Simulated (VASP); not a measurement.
Runs of VASP 6.6.1 on TaC. The structure is that of space group Fm-3m (No. 225), or close to it. The cells are those of the table. 

```csv
task,level,spin,U,cell,k mesh,cutoff (eV),smearing,gap on the mesh (eV),pressure (GPa),moment (μB)
single point,PBE,off,-,"a = 3.144 Å, angles 60.0°, 2 atoms",10 × 10 × 10,600,gaussian 0.012 eV,none,(c),-
single point,RPBE+D4+U,collinear,Ta d U = 6.2 eV,"a = 3.080 Å, angles 60.0°, 2 atoms",10 × 10 × 10,600,gaussian 0.1 eV,none,48.7,0.00
single point,BLYP,off,-,"a = 3.199 Å, angles 60.0°, 2 atoms",10 × 10 × 10,600,fermi-dirac 0.05 eV,none,1.6,-
relaxation of cell and atoms,revPBE,off,-,"relaxed from a = 3.144 Å, angles 60.0°, 2 atoms",10 × 10 × 10,600,fermi-dirac 0.05 eV,none,0.0,-
single point,RPBE+D4+U,collinear,Ta d U = 6.2 eV,"a = 3.165 Å, angles 60.0°, 2 atoms",10 × 10 × 10,600,gaussian 0.1 eV,none,14.3,0.00
single point,RPBE+D4+U,collinear,Ta d U = 6.2 eV,"a = 3.205 Å, angles 60.0°, 2 atoms",10 × 10 × 10,600,gaussian 0.1 eV,none,(b),0.00
single point,RPBE+D4+U,collinear,Ta d U = 6.2 eV,"a = 3.101 Å, angles 60.0°, 2 atoms",10 × 10 × 10,600,gaussian 0.1 eV,none,38.8,0.00
single point,RPBE+D4+U,collinear,Ta d U = 6.2 eV,"a = 3.185 Å, angles 60.0°, 2 atoms",10 × 10 × 10,600,gaussian 0.1 eV,none,(a),0.00
single point,revPBE,off,-,"a = 3.174 Å, angles 60.0°, 2 atoms",10 × 10 × 10,600,fermi-dirac 0.05 eV,none,0.5,-
single point,RPBE+D4+U,collinear,Ta d U = 6.2 eV,"a = 3.144 Å, angles 60.0°, 2 atoms",10 × 10 × 10,600,gaussian 0.1 eV,none,21.7,0.00
single point,r2SCAN,off,-,"a = 3.144 Å, angles 60.0°, 2 atoms",10 × 10 × 10,660,fermi-dirac 0.05 eV,none,4.8,-
single point,PBE,off,-,"a = 3.144 Å, angles 60.0°, 2 atoms",5 × 5 × 5,600,fermi-dirac 0.04 eV,none,7.3,-
```

Alike in all rows: potentials or basis VASP PAW PBE potentials, release 64 (Ta_pv, C).

Q: Estimate the missing entries.

A: (a) 7.6; (b) 1.5; (c) 7.2.

Caveats: some runs use coarse meshes; spin-orbit coupling is left out, which moves the levels of the heavy elements; the PAW data sets were made with another functional, which shifts forces and pressure a little (at least some runs); the cell stands under pressure (at least some runs); an odd number of electrons without spin polarisation forces a metal (at least some runs); a magnetic or distorted state may lie lower (at least some runs); the U is typed as a test and isn't derived for this compound (at least some runs); an empty level that is flat over the whole mesh can mark a ghost state of the potentials, or a narrow d or f band (at least some runs).

A k mesh can miss the band edges, and the runs leave out spin-orbit coupling on Ta.

A gap of «none» marks levels without a gap at the run's occupations.

Wall-clock times with 2 atoms in the input: PBE single point (2 runs), 4.6 to 19 s each; revPBE single point, 17 s; BLYP single point, 23 s; RPBE+D4+U single point (6 runs), 33 to 35 s each; revPBE cell relaxation, 47 s; r2SCAN single point, 71 s. They ran on one MPI rank of Intel Xeon Platinum 8259CL (Skylake/Cascade Lake) or Intel Xeon Platinum 8488C (Sapphire Rapids). Launch command: `mpirun -np 1 vasp_std > vasp.out`. The times give a sense of scale, and aren't a controlled comparison. The machines were shared with other jobs, which can slow a run.
